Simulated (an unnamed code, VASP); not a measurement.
# Mg2HO2: VASP beside the unnamed code

```
Mg O H
1.0
     6.58903    0.00000    0.00000
    -3.29452    5.70627    0.00000
     0.00000    0.00000   18.00000
Mg O H
4 4 2
Direct
  0.16667 0.33333 0.22222
  0.16667 0.83333 0.22222
  0.66667 0.33333 0.22222
  0.66667 0.83333 0.22222
  0.33333 0.16667 0.22222
  0.33333 0.66667 0.22222
  0.83333 0.16667 0.22222
  0.83333 0.66667 0.22222
  0.83962 0.83962 0.42222
  0.66038 0.66038 0.42222
```

Alike in both runs: task single point; functional PBE; dispersion D3(BJ); k mesh 6 × 6 × 1; occupations gaussian, width 0.05 eV; no spin polarisation.

|  | VASP | unnamed code |
| --- | --- | --- |
| version | VASP 6.6.1 | unnamed code |
| potentials or method | VASP PAW PBE potentials, release 64 (Mg, O, H) | scalar-relativistic, plane waves, PAW |
| plane-wave cutoff (eV) | 520 | 420 |
| valence electrons in the cell | 34 | 66 |

The unnamed code gave:

```
gap on the k mesh at the Fermi level (eV) : 3.46
least direct gap on the mesh (eV)         : 3.51
rms of the force components (eV/Å)        : 1.203
```

Estimate VASP's values.

gap on the k mesh at the Fermi level (eV): 3.45; least direct gap on the mesh (eV): 3.51; rms of the force components (eV/Å): 1.204.

Atom by atom the forces differ by 0.000 eV/Å (rms over components). VASP's potentials hold 34 valence electrons a cell and the unnamed code's 66, so a difference there can come from the potentials and not from the codes. The unnamed code's warnings: structure snapped to symmetry.

Time and hardware:

|  | VASP | unnamed code |
| --- | --- | --- |
| wall time | not given | 12 s |
| run on | 1 core | 1 thread |
| processor | virtual AMD Turin | AMD EPYC 9R45 (Zen 5) |
| launch command | `mpirun -np 1 vasp_std > vasp.out` | `dft run input.yaml --threads 1 --pin off --max-ram 3072MiB --backend cpu --events-out ev --progress --plain --runs-dir out` |

Each time is that of a single run on a shared host, so it is rough. A time includes anything else that the run computed. The unnamed code was a development build.
